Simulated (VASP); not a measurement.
# MgI2 (P-3m1) in VASP: notebook

The runs below take MgI2 through single point, with r2SCAN.

Program: VASP 6.6.1. These are calculated values, not measurements. Logs are shortened: lines on timing, memory, paths and dates and some standing lists are left out, and cuts for length are marked.

**1. The cell of the first run**

It takes space group P-3m1 (No. 164, trigonal). The conventional cell has a = 3.991 Å, b = 3.991 Å, c = 6.598 Å, α = 90.00°, β = 90.00°, γ = 120.00°. Mg (site symmetry -3m) has 6 I at 2.86 Å within 3.8 Å. I (site symmetry 3m) has 3 Mg at 2.86 Å within 3.8 Å.

**2. Single point, r2SCAN (strain -4.0%)**

POSCAR

```
MgI2
1.0
    3.9909245373      0.0000000000      0.0000000000
   -1.9954622686      3.4562420339      0.0000000000
    0.0000000000      0.0000000000      6.5983922245
Mg I
1 2
Direct
    0.0000000000      0.0000000000      0.0000000000
    0.3333333333      0.6666666667      0.2561112938
    0.6666666667      0.3333333333      0.7438887062
```

INCAR.step1

```
  PREC = Accurate
  ENCUT = 520
  ISMEAR = 0
  SIGMA = 0.01
  LREAL = F
  LASPH = T
  NELM = 80
  NBANDS = 15
  GGA = PE
  ALGO = Normal
  EDIFF = 1E-4
  LWAVE = T
  LCHARG = F
```

INCAR.step2

```
  PREC = Accurate
  ENCUT = 520
  EDIFF = 1E-6
  ISMEAR = 0
  SIGMA = 0.01
  LREAL = F
  LASPH = T
  NELM = 80
  ALGO = Normal
  ISIF = 2
  LWAVE = F
  LCHARG = T
  METAGGA = R2SCAN
  LMIXTAU = T
  LELF = T
  LVHAR = T
  NBANDS = 15
  ISTART = 1
```

KPOINTS

```
regular mesh
0
Gamma
  12 12 4
```

Potentials or basis: VASP PAW PBE potentials, release 64 (Mg, I).

Started as:

```console
$ cat potpaw_PBE.64/Mg/POTCAR potpaw_PBE.64/I/POTCAR > POTCAR
$ cp INCAR.step1 INCAR
$ mpirun -np 1 vasp_std > vasp.out
$ cp INCAR.step2 INCAR
$ mpirun -np 1 vasp_std > vasp.out
```

OUTCAR:

```text
PREC = Accurate
   ENCUT = 520
   EDIFF = 1E-6
   ISMEAR = 0
   LREAL = F
   LASPH = T
   NELM = 80
   ISIF = 2
   METAGGA = R2SCAN
   ISTART = 1

 ion  position               nearest neighbor table
   1  0.000  0.000  0.000-   2 2.86   3 2.86   2 2.86   3 2.86   3 2.86   2 2.86
   2  0.333  0.667  0.256-   1 2.86   1 2.86   1 2.86
   3  0.667  0.333  0.744-   1 2.86   1 2.86   1 2.86

  LATTYP: Found a hexagonal cell.
 ALAT       =     3.9909245373
 C/A-ratio  =     1.6533492836

  Lattice vectors:

 A1 = (   3.9909245373,   0.0000000000,   0.0000000000)
 A2 = (  -1.9954622686,   3.4562420339,   0.0000000000)
 A3 = (   0.0000000000,   0.0000000000,   6.5983922245)

Analysis of symmetry for initial positions (statically):
=====================================================================
 Subroutine PRICEL returns:
 Original cell was already a primitive cell.

 Routine SETGRP: Setting up the symmetry group for a
 hexagonal supercell.

 Subroutine GETGRP returns: Found 12 space group operations
 (whereof 12 operations were pure point group operations)
 out of a pool of 24 trial point group operations.

The static configuration has the point symmetry D_3d.

Analysis of symmetry for dynamics (positions and initial velocities):
=====================================================================
 Subroutine PRICEL returns:
 Original cell was already a primitive cell.

 Routine SETGRP: Setting up the symmetry group for a
 hexagonal supercell.

 Subroutine GETGRP returns: Found 12 space group operations
 (whereof 12 operations were pure point group operations)
 out of a pool of 24 trial point group operations.

The dynamic configuration has the point symmetry D_3d.

 Subroutine INISYM returns: Found 12 space group operations
 (whereof 12 operations are pure point group operations),
 and found     1 'primitive' translations

----------------------------------------------------------------------------------------

                                     Primitive cell

  volume of cell :      91.0156

  direct lattice vectors                    reciprocal lattice vectors
     3.990924537  0.000000000  0.000000000     0.250568506  0.144665795  0.000000000
    -1.995462269  3.456242034  0.000000000     0.000000000  0.289331589  0.000000000
     0.000000000  0.000000000  6.598392225     0.000000000  0.000000000  0.151552070

  length of vectors
     3.990924537  3.990924537  6.598392225     0.289331589  0.289331589  0.151552070

  position of ions in fractional coordinates (direct lattice)
     0.000000000  0.000000000  0.000000000
     0.333333333  0.666666667  0.256111294
     0.666666667  0.333333333  0.743888706

  ion indices of the primitive-cell ions
   primitive index   ion index
                 1           1
                 2           2
                 3           3

----------------------------------------------------------------------------------------

 KPOINTS: regular mesh

Automatic generation of k-mesh.
 Grid dimensions read from file:
 generate k-points for:   12   12    4

 Generating k-lattice:

  Cartesian coordinates                     Fractional coordinates (reciprocal lattice)
     0.020880709  0.012055483  0.000000000     0.083333333  0.000000000  0.000000000
     0.000000000  0.024110966  0.000000000     0.000000000  0.083333333  0.000000000
     0.000000000  0.000000000  0.037888017     0.000000000  0.000000000  0.250000000

  Length of vectors
     0.024110966  0.024110966  0.037888017

  Shift w.r.t. Gamma in fractional coordinates (k-lattice)
     0.000000000  0.000000000  0.000000000

 Subroutine IBZKPT returns following result:
 ===========================================

 Found     69 irreducible k-points:

 Following reciprocal coordinates:
            Coordinates               Weight
  0.000000  0.000000  0.000000      1.000000
  0.083333  0.000000  0.000000      6.000000
  0.166667  0.000000  0.000000      6.000000
  0.250000  0.000000  0.000000      6.000000
  0.333333  0.000000  0.000000      6.000000
  0.416667 -0.000000  0.000000      6.000000
[... 16 lines left out ...]
  0.166667  0.000000  0.250000      6.000000
  0.000000  0.166667  0.250000      6.000000
 [... further k-points ...]
   k-points           NKPTS =     69   k-points in BZ     NKDIM =     69   number of bands    NBANDS=     15
   number of dos      NEDOS =    301   number of ions     NIONS =      3
   total plane-waves  NPLWV =  45000
   dimension x,y,z NGX =    30 NGY =   30 NGZ =   50
   dimension x,y,z NGXF=    60 NGYF=   60 NGZF=  100
   ions per type =               1   2
   NGX,Y,Z   is equivalent  to a cutoff of  12.50, 12.50, 12.60 a.u.
   NGXF,Y,Z  is equivalent  to a cutoff of  24.99, 24.99, 25.19 a.u.
 SYSTEM =  unknown system
   PREC   = accura    normal or accurate (medium, high low for compatibility)
   ISTART =      1    job   : 0-new  1-cont  2-samecut
   ICHARG =      0    charge: 1-file 2-atom 10-const
   ISPIN  =      1    spin polarized calculation?
   LNONCOLLINEAR =      F non collinear calculations
   LSORBIT =      F    spin-orbit coupling
   LASPH  =      T    aspherical Exc in radial PAW
   ENCUT  =  520.0 eV  38.22 Ry    6.18 a.u.   7.42  7.42 12.27*2*pi/ulx,y,z
   NELM   =     80;   NELMIN=  2; NELMDL=  0     # of ELM steps
   EDIFF  = 0.1E-05   stopping-criterion for ELM
   LREAL  =      F    real-space projection
   EDIFFG = 0.1E-04   stopping-criterion for IOM
   NSW    =      0    number of steps for IOM
   IBRION =     -1    ionic relax: 0-MD 1-quasi-New 2-CG
   NFREE  =      0    steps in history (QN), initial steepest desc. (CG)
   ISIF   =      2    stress and relaxation
   ISYM   =      2    0-nonsym 1-usesym 2-fastsym
   POTIM  = 0.5000    time-step for ionic-motion
   TEBEG  =    0.0;   TEEND  =   0.0 temperature during run
   PSTRESS=    0.0 pullay stress
   NELECT =      16.0000    total number of electrons
   NUPDOWN=      -1.0000    fix difference up-down
   EMIN   =  10.00;   EMAX   =-10.00  energy-range for DOS
   EFERMI =   0.00;   METHOD = LEGACY
   ISMEAR =     0;   SIGMA  =   0.01  broadening in eV -4-tet -1-fermi 0-gaus
   EFERMI_NEDOS =   21; number of points for ismear=-14 and -15
   IALGO  =     38    algorithm
   IMIX   =      4    mixing-type and parameters
     AMIX     =   0.40;   BMIX     =  1.00
     AMIX_MAG =   1.60;   BMIX_MAG =  1.00
  volume/ion in A,a.u.               =      30.34       204.73
  Fermi-wavevector in a.u.,A,eV,Ry     =   0.917085  1.733039 11.443109  0.841045
  Thomas-Fermi vector in A             =   2.042014
   LORBIT       =      0    0 simple, 1 ext, 2 COOP (PROOUT), +10 PAW based schemes
   METAGGA = R2SCAN    functional components
   LHFCALC =     F    Hartree Fock is set to
   AEXX    =    0.0000 exact exchange contribution
   IVDW    =     0    specifies the selected vdW correction
   LEPSILON=     F    determine dielectric tensor
   LRPA    =     F    only Hartree local field effects (RPA)
 non-spin polarized calculation
 Gauss-broadening in eV      SIGMA  =   0.01
  energy-cutoff  :      520.00
  volume of cell :       91.02
 maximum number of plane-waves:      2477
 NGX is ok and might be reduce to    30

 number of electron      16.0000002 magnetization

 Free energy of the ion-electron system (eV)
  ---------------------------------------------------
  ext. energy  EPLUGINS =         0.00000000
  ---------------------------------------------------
  free energy    TOTEN  =       -56.76320310 eV

  energy without entropy =      -56.76320310  energy(sigma->0) =      -56.76320310

 E-fermi :   3.3787     XC(G=0):  -9.1427

 val. band max:        3.2857489490   @ k =   0.0000   0.0000   0.0000
 cond. band min:       7.3693746700   @ k =   0.5000   0.0000   0.2500
 fundamental gap:      4.0836257210
 Fermi energy:         3.3787404934

 k-point     1 :       0.0000    0.0000    0.0000
  band No.  band energies     occupation
      1      -9.7056      2.00000
      2      -8.7519      2.00000
      3      -1.0259      2.00000
      4       2.7965      2.00000
      5       2.7965      2.00000
      6       3.2589      2.00000
      7       3.2857      2.00000
      8       3.2857      2.00000
      9       8.1752      0.00000
     10       8.8245      0.00000
     11      10.8087      0.00000
     12      10.8087      0.00000
     13      11.1423      0.00000
     14      12.1210      0.00000
     15      12.1211      0.00000

 k-point     2 :       0.0833    0.0000    0.0000
  band No.  band energies     occupation
      1      -9.6568      2.00000
      2      -8.7236      2.00000
      3      -0.9590      2.00000
      4       2.4414      2.00000
      5       2.6842      2.00000
      6       2.9625      2.00000
      7       3.2278      2.00000
      8       3.2698      2.00000
      9       8.5087      0.00000
     10       9.1578      0.00000
     11      10.3344      0.00000
     12      10.9386      0.00000
     13      11.4789      0.00000
     14      11.8043      0.00000
     15      12.2510      0.00000

 k-point     3 :       0.1667    0.0000    0.0000
  band No.  band energies     occupation
      1      -9.5162      2.00000
      2      -8.6463      2.00000
      3      -0.7644      2.00000
      4       1.6256      2.00000
      5       2.2389      2.00000
      6       2.4290      2.00000
      7       3.1209      2.00000
      8       3.1904      2.00000
      9       8.9794      0.00000
     10       9.4310      0.00000
     11      10.2842      0.00000
     12      11.0119      0.00000
     13      11.1633      0.00000
     14      11.8071      0.00000
     15      12.5004      0.00000
[... 343 lines left out ...]
 k-point    23 :       0.1667    0.0000    0.2500
  band No.  band energies     occupation
      1      -9.4154      2.00000
      2      -8.7871      2.00000
      3      -0.3649      2.00000
      4       1.5877      2.00000
      5       1.9822      2.00000
      6       2.5111      2.00000
      7       2.8117      2.00000
      8       3.0871      2.00000
      9       9.1095      0.00000
     10       9.7081      0.00000
     11      10.2530      0.00000
     12      10.7722      0.00000
     13      10.9557      0.00000
     14      11.7117      0.00000
     15      12.6959      0.00000

 k-point    24 :       0.0000    0.1667    0.2500
  band No.  band energies     occupation
      1      -9.4163      2.00000
      2      -8.7857      2.00000
      3      -0.3922      2.00000
      4       1.7770      2.00000
      5       1.8710      2.00000
      6       2.5248      2.00000
      7       2.7603      2.00000
      8       3.0669      2.00000
      9       8.7488      0.00000
     10       9.8453      0.00000
     11      10.7352      0.00000
     12      10.8492      0.00000
     13      11.4055      0.00000
     14      11.5151      0.00000
     15      12.2014      0.00000

 [... further k-points ...]

------------------------ aborting loop because EDIFF is reached ----------------------------------------

  FORCE on cell =-STRESS in cart. coord.  units (eV):
  Direction    XX          YY          ZZ          XY          YZ          ZX
  --------------------------------------------------------------------------------------
  -------------------------------------------------------------------------------------
  Total        2.5466749      2.5466749      1.8177087      0.0000000      0.0000000      0.0000000
  in kB       44.8299555     44.8299555     31.9977228      0.0000000      0.0000000      0.0000000
  external PRESSURE =      40.5525446 kB  Pullay stress =       0.0000000 kB

 VOLUME and BASIS-vectors are now :
 -----------------------------------------------------------------------------
  energy-cutoff  :      520.00
  volume of cell :       91.02
      direct lattice vectors                 reciprocal lattice vectors
     3.990924537  0.000000000  0.000000000     0.250568506  0.144665795  0.000000000
    -1.995462269  3.456242034  0.000000000     0.000000000  0.289331589  0.000000000
     0.000000000  0.000000000  6.598392225     0.000000000  0.000000000  0.151552070

 POSITION                                       TOTAL-FORCE (eV/Angst)
 -----------------------------------------------------------------------------------
      0.00000      0.00000      0.00000        -0.000000      0.000000      0.000000
     -0.00000      2.30416      1.68992        -0.000000     -0.000000     -0.050062
      1.99546      1.15208      4.90847         0.000000      0.000000      0.050062
 -----------------------------------------------------------------------------------
    total drift:                               -0.000000      0.000000     -0.000000

  FREE ENERGIE OF THE ION-ELECTRON SYSTEM (eV)
  ---------------------------------------------------
  free  energy   TOTEN  =       -56.7632031041 eV

  energy  without entropy=      -56.7632031041  energy(sigma->0) =      -56.76320310
```

Wall time 9.2 min (1 thread of Oxide Virtual Turin-like, shared host); peak memory 0.24 GiB.

What came out:

* Free energy: -56.7632 eV
* Pressure: 4.1 GPa
* Largest force: 0.050 eV/Å
* Band gap on the k mesh: 4.08 eV (least direct gap 4.76 eV)

Forces on the atoms (eV/Å):
```
Mg   0.000  0.000  0.000
I    0.000  0.000 -0.050
I    0.000  0.000  0.050
```

Stress tensor (GPa, compression positive):
```
4.48 0.00 0.00
0.00 4.48 0.00
0.00 0.00 3.20
```

Caveat: the cell differs from its parent crystal (strain -4.0%); the cell stands under pressure; the PAW data sets were made with another functional, which shifts forces and pressure a little; spin-orbit coupling is left out, which moves the levels of the heavy elements. A k mesh can miss the band edges.

**3. Single point, r2SCAN (strain -1.5%)**

POSCAR

```
MgI2
1.0
    4.0948548638      0.0000000000      0.0000000000
   -2.0474274319      3.5462483368      0.0000000000
    0.0000000000      0.0000000000      6.7702253554
Mg I
1 2
Direct
    0.0000000000      0.0000000000      0.0000000000
    0.3333333333      0.6666666667      0.2479103754
    0.6666666667      0.3333333333      0.7520896246
```

INCAR.step1

```
SYSTEM = MgI2
PREC = Accurate
ENCUT = 520
ISMEAR = 0
SIGMA = 0.01
LREAL = .False.
LASPH = .True.
NELM = 80
NBANDS = 15
GGA = PE
ALGO = Normal
EDIFF = 1E-4
LWAVE = .True.
LCHARG = .False.
```

INCAR.step2

```
SYSTEM = MgI2
PREC = Accurate
ENCUT = 520
EDIFF = 1E-6
ISMEAR = 0
SIGMA = 0.01
LREAL = .False.
LASPH = .True.
NELM = 80
ALGO = Normal
ISIF = 2
LWAVE = .False.
LCHARG = .False.
METAGGA = R2SCAN
LMIXTAU = .True.
NBANDS = 15
ISTART = 1
```

KPOINTS

```
Automatic mesh
0
Gamma
  12 12 4
  0 0 0
```

Potentials or basis: VASP PAW PBE potentials, release 64 (Mg, I).

Started as:

```console
$ cat potpaw_PBE.64/Mg/POTCAR potpaw_PBE.64/I/POTCAR > POTCAR
$ cp INCAR.step1 INCAR
$ mpirun -np 1 vasp_std > vasp.out
$ cp INCAR.step2 INCAR
$ mpirun -np 1 vasp_std > vasp.out
```

Run time: 9.9 min. Hardware: 1 thread of Oxide Virtual Turin-like, shared host; peak memory 0.25 GiB.

It converged, with:

```yaml
Free_energy: -56.8932 eV
Pressure: 1.6 GPa
Largest_force: 0.044 eV/Å
Band_gap_on_the_k_mesh: 4.11 eV (least direct gap 4.63 eV)
```

Forces in eV/Å, atoms in the order of the input:
```
Mg   0.000  0.000  0.000
I    0.000  0.000 -0.044
I    0.000  0.000  0.044
```

Stress tensor (GPa, compression positive):
```
1.73 0.00 0.00
0.00 1.73 0.00
0.00 0.00 1.27
```

Levels at points of the mesh, in eV from the valence-band top:
| k point | band 4 | band 5 | band 6 | band 7 | band 8 | band 9 | band 10 | band 11 | band 12 | band 13 |
| --- | --- | --- | --- | --- | --- | --- | --- | --- | --- | --- |
| (0.00, 0.00, 0.00) | -0.47 | -0.47 | -0.04 | -0.04 | 0.00 | 4.63 | 5.48 | 7.39 | 7.39 | 8.04 |
| (0.50, 0.00, 0.00) | -3.00 | -2.09 | -1.47 | -1.04 | -0.49 | 4.23 | 5.87 | 5.96 | 7.49 | 8.66 |
| (0.00, 0.00, 0.50) | -1.68 | -0.34 | -0.34 | -0.18 | -0.18 | 5.62 | 5.63 | 7.17 | 7.17 | 8.39 |
| (0.50, 0.00, 0.50) | -3.47 | -1.25 | -1.20 | -0.92 | -0.79 | 4.15 | 5.67 | 6.12 | 6.52 | 8.45 |

Caveat: the cell differs from its parent crystal (strain -1.5%); the PAW data sets were made with another functional, which shifts forces and pressure a little; spin-orbit coupling is left out, which moves the levels of the heavy elements.
